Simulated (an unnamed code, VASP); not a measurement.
**LiBe2: VASP beside the unnamed code**

```xyz
3
Lattice="4.0941 0.0000 0.0000 -2.0471 3.5456 0.0000 0.0000 0.0000 2.5071" Properties=species:S:1:pos:R:3 pbc="T T T"
Li    0.0000    0.0000    0.0000
Be    2.0471    1.1819    1.6714
Be    0.0000    2.3637    0.8357
```

Alike in both runs: task relaxation of cell and atoms; functional PBE; k mesh 6 × 6 × 6; occupations gaussian, width 0.1 eV; no spin polarisation.

```csv
,VASP,unnamed code
version,VASP 6.6.1,unnamed code
potentials or method,"VASP PAW PBE potentials, release 64 (Li_sv, Be), cutoff 600 eV","scalar-relativistic, plane waves, PAW"
valence electrons in the cell,7,7
```

|  | VASP | unnamed code | unnamed code less VASP |
| --- | --- | --- | --- |
| gap on the k mesh at the Fermi level, each at its own relaxed structure (eV) | none | none | - |
| relaxed volume (Å³/atom) | 9.34 | 9.38 | +0.044 |
| relaxed cell length with the largest relative difference (Å) | 3.837 | 3.847 | +0.0100 |

A gap of «none» marks a metal or a gap that the smearing closes.

The k mesh is coarse, so the values compare programs but aren't converged. Noted on VASP's run: the cutoff is short for stress, so the pressure is rough; the volume moved by over 15 %.

Time and hardware:

|  | VASP | unnamed code |
| --- | --- | --- |
| wall time | not given | 6.3 s |
| run on | 1 core | 1 thread |
| processor | Intel Xeon 6975P-C (Granite Rapids) | Arm Neoverse V1 |
| launch command | `mpirun -np 1 vasp_std > vasp.out` | `dft run input.yaml --threads 1 --pin off --max-ram 2048MiB --backend cpu --events-out ev --progress --plain --runs-dir out` |

Each run was timed once on a shared host, so it is rough. The unnamed code's time covers its whole relaxation, of 7 steps. The unnamed code was a development build. These times show the scale of the cost.
